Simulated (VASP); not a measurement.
Set up this calculation in VASP 6.6.1, as the native input.

```
Task                   : single point
Functional             : r2SCAN
Potentials or basis    : VASP PAW PBE potentials, release 64 (B_h, N_h)
Cutoff                 : 1460 eV
k mesh                 : 12 × 12 × 12
Occupations            : gaussian, width 0.05 eV
Spin                   : no spin polarisation
Dipole correction      : no
Further INCAR settings : ALGO = Normal; EDIFF = 1e-06; NBANDS = 11
```

BN:

```
B N
1.0
     0.00000    1.69839    2.03807
     1.69839    0.00000    2.03807
     1.69839    1.69839    0.00000
B N
1 1
Direct
  0.00000 0.00000 0.00000
  0.75000 0.75000 0.75000
```

This cell differs from its parent crystal: ratio of the length along z to the lengths across it x 1.2, volume and fractional coordinates fixed.

One way to write it, as run:

POSCAR

```
BN
1.0
    0.0000000000      1.6983947696      2.0380737236
    1.6983947696      0.0000000000      2.0380737236
    1.6983947696      1.6983947696      0.0000000000
B N
1 1
Direct
    0.0000000000      0.0000000000      0.0000000000
    0.7500000000      0.7500000000      0.7500000000
```

INCAR.step1

```
ALGO = Normal ; EDIFF = 1E-5
ENCUT = 1460 ; GGA = PE
GGA_COMPAT = False ; ISMEAR = 0
LASPH = True ; LCHARG = False
LREAL = False ; LWAVE = True
NBANDS = 11 ; NELM = 120
PREC = Accurate ; SIGMA = 0.05
```

INCAR.step2

```
ALGO = Normal ; EDIFF = 1E-6
ENCUT = 1460 ; GGA_COMPAT = False
ISIF = 2 ; ISMEAR = 0
ISTART = 1 ; LASPH = True
LCHARG = True ; LELF = True
LMIXTAU = True ; LREAL = False
LVHAR = True ; LWAVE = False
METAGGA = R2SCAN ; NBANDS = 11
NELM = 120 ; PREC = Accurate
SIGMA = 0.05
```

KPOINTS

```
k-points
0
Gamma
  12 12 12
```

Potentials or basis: VASP PAW PBE potentials, release 64 (B_h, N_h).

The run is started by

```console
$ cat potpaw_PBE.64/B_h/POTCAR potpaw_PBE.64/N_h/POTCAR > POTCAR
$ cp INCAR.step1 INCAR
$ mpirun -np 1 vasp_std > vasp.out
$ cp INCAR.step2 INCAR
$ mpirun -np 1 vasp_std > vasp.out
```

Results of the run:

```
Pressure               : 0.3 GPa
Band gap on the k mesh : 3.28 eV (least direct gap 7.60 eV)
```

Caveat: the stress differs along the axes, from -99 to 50 GPa; the PAW data sets were made with another functional, which shifts forces and pressure a little.

It took 3.1 min on 1 thread of Intel(R) Xeon(R) Platinum 8488C (Sapphire Rapids) (shared host), peak memory 0.25 GiB.
